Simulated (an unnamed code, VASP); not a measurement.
# One calculation of GaSb, two programs

```
Ga Sb
1.0
    -1.57592    2.50554    2.80413
     1.57592   -2.50554    2.80413
     1.57592    2.50554   -2.80413
Ga Sb
1 1
Cartesian
  0.0000 0.0000 0.0000
  0.0000 0.0000 2.8041
```

Alike in both runs: task single point; functional LDA; k mesh 16 × 16 × 16; occupations gaussian, width 0.15 eV; no spin polarisation.

|  | VASP | unnamed code |
| --- | --- | --- |
| version | VASP 6.6.1 | unnamed code |
| potentials or method | VASP PAW LDA potentials, release 64 (Ga_d, Sb) | scalar-relativistic, plane waves, PAW |
| plane-wave cutoff (eV) | 520 | 420 |
| valence electrons in the cell | 18 | 28 |

VASP gave:

| Quantity | Value |
| --- | --- |
| gap on the k mesh at the Fermi level (eV) | none |
| pressure (GPa) | 0.1 |
| traceless stress, the component that is largest in VASP (GPa) | 0.07 |

What did the unnamed code give for the same quantities?

gap on the k mesh at the Fermi level (eV): none; pressure (GPa): 0.0; traceless stress, the component that is largest in VASP (GPa): 0.07.

The unnamed code warns that its potentials were made for another functional, while VASP's fit it. LDA's correlation is that of Perdew and Zunger in VASP and of Perdew and Wang (1992) in the unnamed code. A gap of «none» marks a metal or a gap that the smearing closes. VASP's potentials hold 18 valence electrons a cell and the unnamed code's 28, so a difference there can come from the potentials and not from the codes.

Spin-orbit coupling is off throughout.

Cost of the runs:

|  | VASP | unnamed code |
| --- | --- | --- |
| wall time | not given | 25 s |
| run on | 1 core | 2 threads |
| processor | Intel Xeon Platinum 8259CL (Skylake/Cascade Lake) | Arm Neoverse N1 |
| launch command | `mpirun -np 1 vasp_std > vasp.out` | `dft run input.yaml --threads 2 --pin off --max-ram 4096MiB --backend cpu --events-out ev --progress --plain --runs-dir out` |

Each time is that of a single run on a shared host, so it is rough. A time includes anything else that the run computed. The unnamed code was a development build.
